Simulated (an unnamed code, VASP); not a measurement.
## One calculation of As, two programs

```
As
1.0
    -2.90484    2.90484    2.90484
     2.90484   -2.90484    2.90484
     5.80968    5.80968    0.00000
As
8
Direct
  0.03647 0.03647 0.03647
  0.53647 0.53647 0.53647
  0.28647 0.78647 0.21353
  0.78647 0.28647 0.71353
  0.75000 0.17705 0.25000
  0.25000 0.67705 0.75000
  0.42705 0.50000 0.00000
  0.92705 0.00000 0.50000
```

Alike in both runs: task single point; functional PBE; k mesh 4 × 4 × 2; occupations gaussian, width 0.1 eV; no spin polarisation.

```csv
,VASP,unnamed code
version,VASP 6.6.1,unnamed code
potentials or method,"VASP PAW PBE potentials, release 64 (As)","scalar-relativistic, plane waves, PAW"
plane-wave cutoff (eV),520,420
valence electrons in the cell,40,120
```

|  | VASP | unnamed code | unnamed code less VASP |
| --- | --- | --- | --- |
| gap on the k mesh at the Fermi level (eV) | 1.18 | 1.18 | +0.006 |
| least direct gap on the mesh (eV) | 1.48 | 1.48 | +0.008 |
| rms of the force components (eV/Å) | 0.065 | 0.054 | -0.0112 |

Atom by atom the forces differ by 0.028 eV/Å (rms over components). VASP's potentials hold 40 valence electrons a cell and the unnamed code's 120, so a difference there can come from the potentials and not from the codes.

Run times:

- unnamed code: 21 s of wall time on 1 thread of an Intel Xeon at 2.5 GHz (Skylake/Cascade Lake), started by `dft run input.yaml --threads 1 --pin off --max-ram 2560MiB --backend cpu --events-out ev --progress --plain --runs-dir out`.

Each time is that of a single run on a host shared with other jobs, which can slow it. A time includes anything else that the run computed. The unnamed code was a development build.
